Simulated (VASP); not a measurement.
A run of VASP 6.6.1 is set up as follows.

Contents of INCAR:

```
SYSTEM = AlAs
ALGO     = Normal         ! electronic algorithm
EDIFF    = 1E-6           ! SCF threshold, eV
ENCUT    = 500            ! plane-wave cutoff, eV
GGA      = CA             ! functional
GGA_COMPAT= .False.      
ISIF     = 2              ! what is computed and relaxed
ISMEAR   = 0              ! smearing method
ISYM     = 0            
LASPH    = .True.         ! aspherical terms in the spheres
LCHARG   = .False.        ! write CHGCAR
LREAL    = .False.        ! projectors in reciprocal space
LWAVE    = .False.        ! write WAVECAR
NBANDS   = 16             ! bands
NELM     = 120            ! most SCF steps
PREC     = Accurate       ! precision mode
SIGMA    = 0.05           ! smearing width, eV
```

The input KPOINTS:

```
k-points
0
Gamma
  9 9 8
  0 0 0
```

Contents of POSCAR:

```
AlAs
1.0
    0.0000000000     -2.8496171699     -2.8496171699
   -2.8496171699      0.0000000000     -2.8496171699
    2.8496171699      2.8496171699     -5.6992343397
Al As
2 2
Direct
    0.0000000000      0.0000000000      0.0000000000
    0.5000000000      0.5000000000      0.5000000000
    0.3750000000      0.3750000000      0.8750000000
    0.8750000000      0.8750000000      0.3750000000
```

Potentials or basis: VASP PAW LDA potentials, release 64 (Al, As).

Command:

```sh
$ cat potpaw_LDA.64/Al/POTCAR potpaw_LDA.64/As/POTCAR > POTCAR
$ mpirun -np 1 vasp_std > vasp.out
```

**Question.** Estimate the pressure.

**Answer.** -2.3 GPa.

**Question.** What does it give for the band gap on the k mesh?

**Answer.** 1.44 eV.

A k mesh can miss the band edges. As with any semilocal functional, this LDA gap is likely too small.

The LDA single point behind this (4 atoms in its input) took 8 min on one MPI rank of virtual AMD Turin. The host was shared, so the time is rough.
